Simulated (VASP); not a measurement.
The system is Co.

```
Co
1.0
     2.47152    0.00000    0.00000
    -1.23576    2.14040    0.00000
     0.00000    0.00000    4.02711
Co
2
Direct
  0.33333 0.66667 0.25000
  0.66667 0.33333 0.75000
```

Base run:

```yaml
Program: VASP 6.6.1
Functional: r2SCAN
Potentials_or_basis: VASP PAW PBE potentials, release 64 (Co)
Cutoff: 520 eV
k_mesh: 15 × 15 × 8
Occupations: fermi-dirac, width 0.1 eV
Spin: collinear spin, ferromagnetic start
Starting_moments: "[1.891, 1.891] μB"
```

Its results: pressure -0.9 GPa; net moment 3.44 μB per cell; site moments Co +1.78 μB.

Question: The run is repeated on the same cell with these changes: occupations from fermi-dirac, width 0.1 eV to fermi-dirac, width 0.3 eV. What comes out?

Answer: Pressure 2.0 GPa; net moment 3.47 μB per cell; site moments Co +1.79 μB.

Caveats: the PAW data sets were made with another functional, which shifts forces and pressure a little; so wide a smearing shifts energies and pressures (at least some runs).

Of two timed runs behind this (r2SCAN single point; inputs of 2 atoms), the shorter needed 4.9 min of wall time and the longer 5.5 min, on one MPI rank of virtual AMD Turin. Launch command: `mpirun -np 1 vasp_std > vasp.out`. The hosts were shared, so the times are rough.
